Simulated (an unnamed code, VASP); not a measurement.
# One calculation of Ti, two programs

```xyz
2
Lattice="2.8639 0.0000 0.0000 -1.4319 2.4802 0.0000 0.0000 0.0000 4.5400" Properties=species:S:1:pos:R:3 pbc="T T T"
Ti    0.0000    1.6535    1.1350
Ti    1.4319    0.8267    3.4050
```

Alike in both runs: task single point; functional LDA; k mesh 21 × 21 × 12; occupations fermi-dirac, width 0.1 eV; no spin polarisation.

```csv
,VASP,unnamed code
version,VASP 6.6.1,unnamed code
potentials or method,"VASP PAW LDA potentials, release 64 (Ti_sv), cutoff 520 eV","plane waves (420 eV) with PAW, scalar-relativistic"
valence electrons in the cell,24,24
```

VASP gave:

- pressure (GPa): -0.2
- traceless stress, the component that is largest in VASP (GPa): -0.03

Q: What did the unnamed code give for the same quantities?

A: Pressure (GPa): 0.0; traceless stress, the component that is largest in VASP (GPa): -0.05.

LDA's correlation is that of Perdew and Zunger in VASP and of Perdew and Wang (1992) in the unnamed code.

Time and hardware:

|  | VASP | unnamed code |
| --- | --- | --- |
| wall time | not given | 4.4 s |
| run on | 1 core | 2 threads |
| processor | Intel Xeon 8259CL | Arm Neoverse V2 |
| launch command | `mpirun -np 1 vasp_std > vasp.out` | `dft run input.yaml --threads 2 --pin off --max-ram 5120MiB --backend cpu --events-out ev --progress --plain --runs-dir out` |

Each run was timed once on a host shared with other jobs, which can slow it. A time includes anything else that the run computed. The unnamed code was a development build. These times show the scale of the cost.
